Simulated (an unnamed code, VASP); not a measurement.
One calculation of Al8CN8O, two programs

```xyz
18
Lattice="6.2179 0.0000 0.0000 0.0000 4.9778 0.0000 0.0000 0.0000 22.5112" Properties=species:S:1:pos:R:3 pbc="T T T"
Al    0.0000    4.9701    4.0000
Al    3.1089    4.9701    4.0000
Al    1.5545    2.4812    4.8975
Al    4.6634    2.4812    4.8975
Al    1.5545    4.9415    6.8037
Al    4.6634    4.9415    6.8037
Al    0.0000    2.3100    7.3691
Al    3.1089    2.3100    7.3691
N     0.0000    3.0691    4.0000
N     3.1089    3.0691    4.0000
N     1.5545    0.5802    4.8975
N     4.6634    0.5802    4.8975
N     1.5545    3.0586    6.7753
N     4.6634    3.0586    6.7753
N     0.0000    0.5522    7.5612
N     3.1089    0.5522    7.5612
O     1.5545    0.5522   10.4612
C     1.5545    0.5522   11.6112
```

Alike in both runs: task single point; functional PBE; dispersion D3(BJ); k mesh 5 × 6 × 1; occupations gaussian, width 0.05 eV; no spin polarisation.

|  | VASP | unnamed code |
| --- | --- | --- |
| version | VASP 6.6.1 | unnamed code |
| potentials or method | VASP PAW PBE potentials, release 64 (Al, N, O, C) | scalar-relativistic, plane waves, PAW |
| plane-wave cutoff (eV) | 520 | 420 |
| valence electrons in the cell | 74 | 74 |

```tsv
	VASP	unnamed code	unnamed code less VASP
gap on the k mesh at the Fermi level (eV)	1.43	1.44	+0.008
least direct gap on the mesh (eV)	1.45	1.45	+0.005
rms of the force components (eV/Å)	0.723	0.772	+0.0486
```

Noted on VASP's run: the standard files for N, O and F lose accuracy on very short bonds.

Cost of the runs:

- unnamed code: 31 s of wall time on 1 thread of an AMD EPYC 9R45 (Zen 5), started by `dft run input.yaml --threads 1 --pin off --max-ram 3072MiB --backend cpu --events-out ev --progress --plain --runs-dir out`.

Each time is that of a single run on a host shared with other jobs, which can slow it. A time includes anything else that the run computed. The unnamed code was a development build.
